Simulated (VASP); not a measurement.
**Pb: single point with HSE06**

The system is Pb.

```
Pb
1.0
     0.00000    2.51429    2.51429
     2.51429    0.00000    2.51429
     2.51429    2.51429    0.00000
Pb
1
Direct
  0.00000 0.00000 0.00000
```

```yaml
Program: VASP 6.6.1
Task: single point
Functional: HSE06
Potentials_or_basis: VASP PAW PBE potentials, release 64 (Pb_d)
Cutoff: 400 eV
k_mesh: 8 × 8 × 8
Occupations: gaussian, width 0.05 eV
Spin: no spin polarisation
Dipole_correction: no
Grid_for_exact_exchange_PRECFOCK: Normal
Further_INCAR_settings: ALGO = Normal; EDIFF = 1e-06; NBANDS = 13
Share_of_exact_exchange: 0.25
Screening_parameter: 0.2079 1/Å
```

```
Pressure               : -1.0 GPa
Band gap on the k mesh : zero (bands 7 and 8 overlap by 9.25 eV)
```

Levels at points of the mesh, in eV from the Fermi level:
| k point | band 4 | band 5 | band 6 | band 7 | band 8 | band 9 | band 10 | band 11 |
| --- | --- | --- | --- | --- | --- | --- | --- | --- |
| (0.00, 0.00, 0.00) | -18.69 | -18.69 | -12.59 | 7.94 | 7.94 | 7.94 | 10.58 | 11.65 |
| (0.50, 0.00, 0.00) | -18.57 | -18.57 | -8.74 | -4.39 | 6.09 | 6.09 | 9.85 | 10.00 |
| (0.50, 0.50, 0.00) | -18.54 | -18.54 | -7.22 | -3.37 | 2.46 | 2.46 | 5.77 | 7.06 |

It took 100 min on 1 thread of Intel Xeon 8259CL (shared host), peak memory 0.26 GiB.

Caveat: the PAW data sets were made with another functional, which shifts forces and pressure a little; spin-orbit coupling is left out, which moves the levels of the heavy elements.
